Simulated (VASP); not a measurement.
Write the native input for VASP 6.6.1 that does the following.

| Item | Value |
| --- | --- |
| Task | single point |
| Functional | LDA |
| Potentials or basis | VASP PAW LDA potentials, release 64 (Bi_d) |
| Cutoff | 500 eV |
| k mesh | 16 × 16 × 16 |
| Occupations | gaussian, width 0.1 eV |
| Spin | no spin polarisation |
| Dipole correction | no |
| Further INCAR settings | ALGO = Normal; EDIFF = 1e-06; NBANDS = 14 |

The structure of Bi lies in POSCAR:

```
Bi
1.0
   -1.9411403364      1.9411403364      1.9411403364
    1.9411403364     -1.9411403364      1.9411403364
    1.9411403364      1.9411403364     -1.9411403364
Bi
1
Direct
    0.0000000000      0.0000000000      0.0000000000
```

This isn't the form of Bi at room conditions, which is rhombohedral.

These files were run (other wordings do the same):

INCAR

```
SYSTEM = Bi
ALGO = Normal
EDIFF = 1E-6
ENCUT = 500
GGA = CA
GGA_COMPAT = .False.
ISIF = 2
ISMEAR = 0
LASPH = .True.
LCHARG = .False.
LREAL = .False.
LWAVE = .False.
NBANDS = 14
NELM = 120
PREC = Accurate
SIGMA = 0.1
```

KPOINTS

```
k-points
0
Gamma
  16 16 16
  0 0 0
```

Potentials or basis: VASP PAW LDA potentials, release 64 (Bi_d).

Run with:

```console
$ cat potpaw_LDA.64/Bi_d/POTCAR > POTCAR
$ mpirun -np 1 vasp_std > vasp.out
```

Results of the run:

The pressure is 0.1 GPa and the band gap on the k mesh is zero (an odd number of electrons rules out a gap without spin polarisation).

Caveat: spin-orbit coupling is left out, which moves the levels of the heavy elements.

Run time: 46 s on 1 thread of Intel Xeon 8481C, on a shared host, peak memory 0.17 GiB.
